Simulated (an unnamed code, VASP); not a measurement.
# Two plane-wave programs on K2HfSe3

```
K Hf Se
1.0
     4.62290    0.00000    0.00000
     0.00000    4.62290    0.00000
     0.00000    0.00000   10.73305
K Hf Se
2 1 3
Direct
  0.50000 0.50000 0.50000
  0.00000 0.00000 0.00000
  0.50000 0.50000 0.00000
  0.00000 0.00000 0.73493
  0.00000 0.00000 0.26507
  0.00000 0.00000 0.50000
```

Alike in both runs: functional PBE; k mesh 8 × 8 × 4; occupations gaussian, width 0.1 eV; no spin polarisation.

The unnamed code relaxed the structure, and its values are those at the end. VASP's run is a single point on that final structure, the one shown.

|  | VASP | unnamed code |
| --- | --- | --- |
| version | VASP 6.6.1 | unnamed code |
| potentials or method | VASP PAW PBE potentials, release 64 (K_sv, Hf_pv, Se) | scalar-relativistic, plane waves, PAW |
| plane-wave cutoff (eV) | 520 | 420 |
| valence electrons in the cell | 46 | 92 |

|  | VASP | unnamed code | unnamed code less VASP |
| --- | --- | --- | --- |
| gap on the k mesh at the Fermi level (eV) | none | none | - |
| pressure (GPa) | 0.0 | 0.0 | -0.03 |
| rms of the force components (eV/Å) | 0.005 | 0.000 | -0.0047 |

A gap of «none» marks a metal or a gap that the smearing closes. VASP's potentials hold 46 valence electrons a cell and the unnamed code's 92, so a difference there can come from the potentials and not from the codes.

Spin-orbit coupling is off throughout.

How long it took:

|  | unnamed code | VASP |
| --- | --- | --- |
| wall time | 159 s | not given |
| run on | 1 thread | 1 core |
| processor | Arm Neoverse V1 | Intel Xeon 6975P-C (Granite Rapids) |
| launch command | `dft run input.yaml --threads 1 --pin off --max-ram 2560MiB --backend cpu --events-out ev --progress --plain --runs-dir out` | `mpirun -np 1 vasp_std > vasp.out` |

Each time is that of a single run on a host shared with other jobs, which can slow it. The unnamed code's time covers its whole relaxation, of 4 steps. The unnamed code was a development build. These times show the scale of the cost.
